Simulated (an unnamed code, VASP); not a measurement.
## ScAl: VASP beside the unnamed code

```xyz
2
Lattice="3.3077 0.0000 0.0000 0.0000 3.3077 0.0000 0.0000 0.0000 3.3077" Properties=species:S:1:pos:R:3 pbc="T T T"
Sc    1.6538    1.6538    1.6538
Al    0.0000    0.0000    0.0000
```

Alike in both runs: functional LDA; k mesh 12 × 12 × 12; occupations gaussian, width 0.1 eV; no spin polarisation.

The unnamed code relaxed the structure, and its values are those at the end. VASP's run is a single point on that final structure, the one shown.

|  | VASP | unnamed code |
| --- | --- | --- |
| version | VASP 6.6.1 | unnamed code |
| potentials or method | VASP PAW LDA potentials, release 64 (Sc_sv, Al) | scalar-relativistic, plane waves, PAW |
| plane-wave cutoff (eV) | 520 | 420 |
| valence electrons in the cell | 14 | 14 |

```tsv
	VASP	unnamed code	unnamed code less VASP
gap on the k mesh at the Fermi level (eV)	none	none	-
pressure (GPa)	0.2	0.0	-0.20
```

LDA's correlation is that of Perdew and Zunger in VASP and of Perdew and Wang (1992) in the unnamed code. A gap of «none» marks a metal or a gap that the smearing closes.

Time and hardware:

- unnamed code: 12 s of wall time on 1 thread of an Intel Xeon Platinum 8375C (Ice Lake), started by `dft run input.yaml --threads 1 --pin off --max-ram 3072MiB --backend cpu --events-out ev --progress --plain --runs-dir out`.

Each time is that of a single run on a host shared with other jobs, which can slow it. The unnamed code's time covers its whole relaxation, of 5 steps. The unnamed code was a development build. These times show the scale of the cost.
